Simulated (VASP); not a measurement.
# Mg3CdS4 (P1) in VASP: relaxation of cell and atoms with PBE

Aim: the relaxation of cell and atoms of Mg3CdS4 with PBE.

Everything below comes from runs of VASP 6.6.1. Logs are shortened: lines on timing, memory, paths and dates and some standing lists are left out, and cuts for length are marked.

## 1. The cell of the first run

The typed cell holds 8 atoms: a = 3.675 Å, b = 3.621 Å, c = 10.659 Å, α = 90.01°, β = 90.61°, γ = 86.19°.

## 2. Relaxation of cell and atoms, PBE

Input file INCAR:

```
SYSTEM = Mg3CdS4
ALGO = Normal ; EDIFF = 1E-7
EDIFFG = -0.025 ; ENCUT = 600
GGA = PE ; IBRION = 2
ISIF = 3 ; ISMEAR = 0
LASPH = .True. ; LCHARG = .False.
LREAL = .False. ; LWAVE = .False.
NELM = 80 ; NSW = 80
PREC = Accurate ; SIGMA = 0.1
```

Input file KPOINTS:

```
k-points
0
Gamma
  4 4 2
  0 0 0
```

Input file POSCAR:

```
Mg3CdS4
1.0
    3.6726525241      0.1213500327     -0.0198265825
    0.1213500327      3.6190214045      0.0000647047
   -0.0561801856      0.0001833459     10.6591984387
Mg Cd S
3 1 4
Direct
    0.0364689983     -0.0231343028      0.7521409380
    0.4637347560      0.5124180852      0.0070542197
   -0.0184603237      0.0371808510      0.2364102453
    0.4944103599      0.4571712871      0.4887076246
    0.0256093130      0.0306486703     -0.0062542937
    0.4866806383      0.5121451428      0.2391944981
   -0.0000300134     -0.0468270513      0.5117269539
    0.5115862716      0.5203973178      0.7710198141
```

Potentials or basis: VASP PAW PBE potentials, release 64 (Mg, Cd, S).

Launch:

```
$ cat potpaw_PBE.64/Mg/POTCAR potpaw_PBE.64/Cd/POTCAR potpaw_PBE.64/S/POTCAR > POTCAR
$ mpirun -np 1 vasp_std > vasp.out
```

OUTCAR:

```text
SYSTEM = Mg3CdS4
   EDIFF = 1E-7
   EDIFFG = -0.025
   ENCUT = 600
   GGA = PE
   IBRION = 2
   ISIF = 3
   ISMEAR = 0
   LASPH = .True.
   LREAL = .False.
   NELM = 80
   NSW = 80
   PREC = Accurate

 ion  position               nearest neighbor table
   1  0.036  0.977  0.752-   8 2.33   7 2.57   5 2.58   8 2.63   8 2.67   8 2.72   2 3.50
   2  0.464  0.512  0.007-   5 2.39   5 2.45   6 2.47   8 2.52   5 2.62   5 2.89   3 3.47   1 3.50
                             3 3.52   3 3.55
   3  0.982  0.037  0.236-   6 2.42   6 2.57   5 2.59   6 2.61   6 2.72   7 2.95   2 3.47   2 3.52
                             4 3.53   2 3.55   4 3.66
   4  0.494  0.457  0.489-   7 2.48   7 2.53   6 2.67   7 2.67   7 2.68   8 3.02   3 3.53   3 3.66

   5  0.026  0.031  0.994-   2 2.39   2 2.45   1 2.58   3 2.59   2 2.62   2 2.89
   6  0.487  0.512  0.239-   3 2.42   2 2.47   3 2.57   3 2.61   4 2.67   3 2.72
   7  1.000  0.953  0.512-   4 2.48   4 2.53   1 2.57   4 2.67   4 2.68   3 2.95
   8  0.512  0.520  0.771-   1 2.33   2 2.52   1 2.63   1 2.67   1 2.72   4 3.02

  LATTYP: Found a triclinic cell.
 ALAT       =     3.6747102589
 B/A-ratio  =     0.9853988704
 C/A-ratio  =     2.9007311433
 COS(alpha) =     0.0001415675
 COS(beta)  =     0.0106623289
 COS(gamma) =     0.0664979480

  Lattice vectors:

 A1 = (  -3.6726525241,  -0.1213500327,   0.0198265825)
 A2 = (  -0.1213500327,  -3.6190214045,  -0.0000647047)
 A3 = (  -0.0561801856,   0.0001833459,  10.6591984387)

Analysis of symmetry for initial positions (statically):
=====================================================================
 Subroutine PRICEL returns:
 Original cell was already a primitive cell.

 Routine SETGRP: Setting up the symmetry group for a
 triclinic supercell.

 Subroutine GETGRP returns: Found  1 space group operations
 (whereof  1 operations were pure point group operations)
 out of a pool of  2 trial point group operations.

The static configuration has the point symmetry C_1 .

Analysis of symmetry for dynamics (positions and initial velocities):
=====================================================================
 Subroutine PRICEL returns:
 Original cell was already a primitive cell.

 Routine SETGRP: Setting up the symmetry group for a
 triclinic supercell.

 Subroutine GETGRP returns: Found  1 space group operations
 (whereof  1 operations were pure point group operations)
 out of a pool of  2 trial point group operations.

The dynamic configuration has the point symmetry C_1 .

 Subroutine INISYM returns: Found  1 space group operations
 (whereof  1 operations are pure point group operations),
 and found     1 'primitive' translations

----------------------------------------------------------------------------------------

                                     Primitive cell

  volume of cell :     141.5148

  direct lattice vectors                    reciprocal lattice vectors
     3.672652524  0.121350033 -0.019826582     0.272592538 -0.009140373  0.001436879
     0.121350033  3.619021405  0.000064705    -0.009140373  0.276624279 -0.000052933
    -0.056180186  0.000183346 10.659198439     0.000507090 -0.000018681  0.093818358

  length of vectors
     3.674710259  3.621055338 10.659346490     0.272749524  0.276775254  0.093819730

  position of ions in fractional coordinates (direct lattice)
     0.036468998  0.976865697  0.752140938
     0.463734756  0.512418085  0.007054220
     0.981539676  0.037180851  0.236410245
     0.494410360  0.457171287  0.488707625
     0.025609313  0.030648670  0.993745706
     0.486680638  0.512145143  0.239194498
     0.999969987  0.953172949  0.511726954
     0.511586272  0.520397318  0.771019814

  ion indices of the primitive-cell ions
   primitive index   ion index
                 1           1
                 2           2
                 3           3
                 4           4
                 5           5
                 6           6
                 7           7
                 8           8

----------------------------------------------------------------------------------------

 KPOINTS: k-points

Automatic generation of k-mesh.
 Grid dimensions read from file:
 generate k-points for:    4    4    2

 Generating k-lattice:

  Cartesian coordinates                     Fractional coordinates (reciprocal lattice)
     0.068148135 -0.002285093  0.000359220     0.250000000  0.000000000 -0.000000000
    -0.002285093  0.069156070 -0.000013233     0.000000000  0.250000000  0.000000000
     0.000253545 -0.000009340  0.046909179     0.000000000 -0.000000000  0.500000000

  Length of vectors
     0.068187381  0.069193813  0.046909865

  Shift w.r.t. Gamma in fractional coordinates (k-lattice)
     0.000000000  0.000000000  0.000000000

 Subroutine IBZKPT returns following result:
 ===========================================

 Found     20 irreducible k-points:

 Following reciprocal coordinates:
            Coordinates               Weight
  0.000000  0.000000  0.000000      1.000000
  0.250000 -0.000000  0.000000      2.000000
  0.500000 -0.000000  0.000000      1.000000
  0.000000  0.250000 -0.000000      2.000000
  0.250000  0.250000 -0.000000      2.000000
  0.500000  0.250000  0.000000      2.000000
[... 12 lines left out ...]
  0.250000  0.500000  0.500000      2.000000
  0.500000  0.500000  0.500000      1.000000
   k-points           NKPTS =     20   k-points in BZ     NKDIM =     20   number of bands    NBANDS=     26
   number of dos      NEDOS =    301   number of ions     NIONS =      8
   total plane-waves  NPLWV =  81000
   dimension x,y,z NGX =    30 NGY =   30 NGZ =   90
   dimension x,y,z NGXF=    60 NGYF=   60 NGZF=  180
   ions per type =               3   1   4
   NGX,Y,Z   is equivalent  to a cutoff of  13.57, 13.77, 14.04 a.u.
   NGXF,Y,Z  is equivalent  to a cutoff of  27.14, 27.55, 28.07 a.u.
 SYSTEM =  Mg3CdS4
   PREC   = accura    normal or accurate (medium, high low for compatibility)
   ISTART =      0    job   : 0-new  1-cont  2-samecut
   ICHARG =      2    charge: 1-file 2-atom 10-const
   ISPIN  =      1    spin polarized calculation?
   LNONCOLLINEAR =      F non collinear calculations
   LSORBIT =      F    spin-orbit coupling
   LASPH  =      T    aspherical Exc in radial PAW
   ENCUT  =  600.0 eV  44.10 Ry    6.64 a.u.   7.34  7.23 21.29*2*pi/ulx,y,z
   NELM   =     80;   NELMIN=  2; NELMDL= -5     # of ELM steps
   EDIFF  = 0.1E-06   stopping-criterion for ELM
   LREAL  =      F    real-space projection
   EDIFFG = -.3E-01   stopping-criterion for IOM
   NSW    =     80    number of steps for IOM
   IBRION =      2    ionic relax: 0-MD 1-quasi-New 2-CG
   NFREE  =      1    steps in history (QN), initial steepest desc. (CG)
   ISIF   =      3    stress and relaxation
   ISYM   =      2    0-nonsym 1-usesym 2-fastsym
   POTIM  = 0.5000    time-step for ionic-motion
   TEBEG  =    0.0;   TEEND  =   0.0 temperature during run
   PSTRESS=    0.0 pullay stress
   NELECT =      42.0000    total number of electrons
   NUPDOWN=      -1.0000    fix difference up-down
   EMIN   =  10.00;   EMAX   =-10.00  energy-range for DOS
   EFERMI =   0.00;   METHOD = LEGACY
   ISMEAR =     0;   SIGMA  =   0.10  broadening in eV -4-tet -1-fermi 0-gaus
   EFERMI_NEDOS =   21; number of points for ismear=-14 and -15
   IALGO  =     38    algorithm
   IMIX   =      4    mixing-type and parameters
     AMIX     =   0.40;   BMIX     =  1.00
     AMIX_MAG =   1.60;   BMIX_MAG =  1.00
  volume/ion in A,a.u.               =      17.69       119.37
  Fermi-wavevector in a.u.,A,eV,Ry     =   1.092003  2.063587 16.224561  1.192472
  Thomas-Fermi vector in A             =   2.228260
   LORBIT       =      0    0 simple, 1 ext, 2 COOP (PROOUT), +10 PAW based schemes
   GGA     = PE    functional components
   LHFCALC =     F    Hartree Fock is set to
   AEXX    =    0.0000 exact exchange contribution
   IVDW    =     0    specifies the selected vdW correction
   LEPSILON=     F    determine dielectric tensor
   LRPA    =     F    only Hartree local field effects (RPA)
 conjugate gradient relaxation of ions
 non-spin polarized calculation
 Gauss-broadening in eV      SIGMA  =   0.10
  energy-cutoff  :      600.00
  volume of cell :      141.51
 maximum number of plane-waves:      4752
 NGX is ok and might be reduce to    30
   NGX = 15   NGY = 15   NGZ = 43

--------------------------------------- Ionic step        1  -------------------------------------------

 number of electron      42.0000002 magnetization

 Free energy of the ion-electron system (eV)
  ---------------------------------------------------
  ext. energy  EPLUGINS =         0.00000000
  ---------------------------------------------------
  free energy    TOTEN  =       -30.43556962 eV

  energy without entropy =      -30.43556962  energy(sigma->0) =      -30.43556962

 E-fermi :   4.5987     XC(G=0): -10.0204

 val. band max:        4.2158786106   @ k =   0.5000  -0.0000   0.0000
 cond. band min:       4.9766086090   @ k =   0.5000   0.5000  -0.0000
 fundamental gap:      0.7607299984
 Fermi energy:         4.5986964626

 k-point     1 :       0.0000    0.0000    0.0000
  band No.  band energies     occupation
      1      -9.3093      2.00000
      2      -8.8149      2.00000
      3      -8.2444      2.00000
      4      -7.1947      2.00000
      5      -4.1014      2.00000
      6      -3.8685      2.00000
[... 688 lines left out ...]
  FREE ENERGIE OF THE ION-ELECTRON SYSTEM (eV)
  ---------------------------------------------------
  free  energy   TOTEN  =       -30.9156547870 eV

  energy  without entropy=      -30.9156547869  energy(sigma->0) =      -30.91565479

[... ionic steps 4 to 17 ...]

--------------------------------------- Ionic step       18  -------------------------------------------

 number of electron      42.0000002 magnetization

------------------------ aborting loop because EDIFF is reached ----------------------------------------

  FORCE on cell =-STRESS in cart. coord.  units (eV):
  Direction    XX          YY          ZZ          XY          YZ          ZX
  --------------------------------------------------------------------------------------
  -------------------------------------------------------------------------------------
  Total       -0.0033397      0.0614288     -0.0716377      0.0450785      0.0128716      0.0203312
  in kB       -0.0357107      0.6568521     -0.7660152      0.4820196      0.1376349      0.2173998
  external PRESSURE =      -0.0482912 kB  Pullay stress =       0.0000000 kB
[... 69 lines left out ...]
  energy  without entropy=      -31.1544472674  energy(sigma->0) =      -31.15444727

--------------------------------------- Ionic step       20  -------------------------------------------

 number of electron      42.0000007 magnetization

 Free energy of the ion-electron system (eV)
  ---------------------------------------------------
  ext. energy  EPLUGINS =         0.00000000
  ---------------------------------------------------
  free energy    TOTEN  =       -31.15467350 eV

  energy without entropy =      -31.15467350  energy(sigma->0) =      -31.15467350

 E-fermi :   4.1503     XC(G=0):  -9.7951

 val. band max:        3.6970585893   @ k =   0.5000  -0.0000   0.0000
 cond. band min:       4.7480816644   @ k =   0.5000   0.5000  -0.0000
 fundamental gap:      1.0510230752
 Fermi energy:         4.1503171225

 k-point     1 :       0.0000    0.0000    0.0000
  band No.  band energies     occupation
      1      -9.2783      2.00000
      2      -8.7171      2.00000
      3      -8.4985      2.00000
      4      -7.7853      2.00000
      5      -4.1972      2.00000
      6      -4.0240      2.00000
[... 604 lines left out ...]
  FREE ENERGIE OF THE ION-ELECTRON SYSTEM (eV)
  ---------------------------------------------------
  free  energy   TOTEN  =       -31.1546734984 eV

  energy  without entropy=      -31.1546734984  energy(sigma->0) =      -31.15467350

 reached required accuracy - stopping structural energy minimisation
```

Run time: 14 min. Hardware: 1 thread of AMD EPYC 7R13 (Zen 3), shared host; peak memory 0.31 GiB.

What came out:

- Free energy: -31.1547 eV
- Relaxed volume: 18.69 Å³/atom
- Relaxed cell: a = 3.759 Å, b = 3.759 Å, c = 10.583 Å, α = 89.99°, β = 90.00°, γ = 89.98°
- Space group after relaxing (to 0.05 Å): P4/mmm (No. 123)
- Energy gained by relaxing: 89.9 meV/atom
- Ionic steps: 20
- Pressure after relaxing: 0.1 GPa
- Largest force after relaxing: 0.021 eV/Å
- Band gap on the k mesh: 1.05 eV, indirect (least direct gap 1.82 eV)

Forces in eV/Å, atoms in the order of the input:
```
Mg   0.013  0.006 -0.004
Mg  -0.005 -0.001 -0.005
Mg   0.007  0.002  0.020
Cd  -0.006  0.010  0.010
S    0.001 -0.008  0.000
S   -0.005  0.001  0.002
S    0.005 -0.005 -0.007
S   -0.010 -0.006 -0.016
```

Step by step:
```csv
step,energy change (eV),largest force (eV/Å),pressure (GPa),volume (Å³)
1,0.0000,1.3044,6.91,141.51
2,-0.4670,0.5844,-2.78,157.62
3,-0.4801,0.6571,-1.59,154.92
4,-0.5742,0.4148,-0.66,152.32
5,-0.6169,0.4438,0.81,149.05
6,-0.6516,0.3659,0.06,150.21
7,-0.6642,0.3084,-0.66,151.49
8,-0.6881,0.1627,0.14,149.65
9,-0.6917,0.1560,0.65,148.60
10,-0.7024,0.1318,-0.18,150.20
11,-0.7024,0.1351,-0.23,150.30
12,-0.7078,0.0991,-0.01,149.84
13,-0.7108,0.1000,0.32,149.17
14,-0.7144,0.0803,-0.09,149.99
15,-0.7147,0.0737,-0.24,150.32
16,-0.7168,0.0567,0.00,149.83
17,-0.7171,0.0657,0.12,149.59
18,-0.7184,0.0454,0.00,149.84
19,-0.7189,0.0285,-0.13,150.09
20,-0.7191,0.0213,0.15,149.54
```

Final structure:
```
Mg Cd S
1.0
     3.75901    0.00080   -0.00024
     0.00079    3.75894    0.00046
    -0.00005    0.00008   10.58294
Mg Cd S
3 1 4
Direct
  0.99846 0.99960 0.75440
  0.50086 0.50092 0.00009
  0.99936 0.99963 0.24514
  0.50042 0.49872 0.49986
  0.00039 0.00112 0.00005
  0.50023 0.49995 0.24291
  0.00011 0.99948 0.50017
  0.50018 0.50058 0.75738
```

Levels at points of the mesh, in eV from the valence-band top:
| k point | band 18 | band 19 | band 20 | band 21 | band 22 | band 23 | band 24 | band 25 |
| --- | --- | --- | --- | --- | --- | --- | --- | --- |
| (0.00, 0.00, 0.00) | -1.34 | -0.57 | -0.51 | -0.50 | 1.31 | 2.56 | 4.16 | 4.24 |
| (0.50, 0.00, 0.00) | -0.98 | -0.97 | -0.48 | 0.00 | 3.82 | 3.88 | 4.93 | 4.97 |
| (0.00, 0.50, 0.00) | -0.98 | -0.97 | -0.48 | 0.00 | 3.82 | 3.88 | 4.93 | 4.97 |
| (0.50, 0.50, 0.00) | -2.15 | -2.10 | -2.05 | -2.05 | 1.05 | 2.15 | 4.48 | 4.51 |
| (0.00, 0.00, 0.50) | -0.99 | -0.98 | -0.64 | -0.64 | 1.70 | 2.80 | 3.63 | 4.03 |
| (0.50, 0.00, 0.50) | -1.06 | -1.01 | -0.97 | 0.00 | 4.38 | 4.62 | 4.73 | 4.82 |
| (0.00, 0.50, 0.50) | -1.06 | -1.01 | -0.97 | 0.00 | 4.38 | 4.62 | 4.73 | 4.82 |
| (0.50, 0.50, 0.50) | -2.46 | -2.45 | -2.34 | -2.34 | 1.69 | 3.13 | 3.15 | 3.38 |

Caveat: the k points lie up to 0.42 Å⁻¹ apart in the final cell.
